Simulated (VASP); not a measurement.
Here is a VASP 6.6.1 calculation.

Contents of INCAR:

```
PREC = Accurate ; ENCUT = 520
EDIFF = 1E-7 ; ISMEAR = -1
SIGMA = 0.13605693000000002 ; LREAL = F
LASPH = T ; NELM = 80
ALGO = Normal ; ISIF = 2
LWAVE = F ; LCHARG = T
LELF = T ; LVHAR = T
NBANDS = 10
```

KPOINTS

```
Automatic mesh
0
Gamma
  15 15 15
```

POSCAR

```
Co
1.0
    2.2235756570      0.0000000000      0.0000000000
    0.0000000000      2.2235756570      0.0000000000
    0.0000000000      0.0000000000      2.2235756570
Co
1
Direct
    0.0000000000      0.0000000000      0.0000000000
```

Potentials or basis: VASP PAW LDA potentials, release 64 (Co).

Run with:

```console
$ cat potpaw_LDA.64/Co/POTCAR > POTCAR
$ mpirun -np 1 vasp_std > vasp.out
```

**Question.** Predict the pressure.

**Answer.** 0.1 GPa.

Caveat: the run has no spin polarisation. Spin polarisation is off, so any magnetic state and its effect on volume and gap are missing.

Timing: the LDA single point behind this took 17 s of wall time on one MPI rank of Intel Xeon 8259CL. The host was shared, so the time is rough.
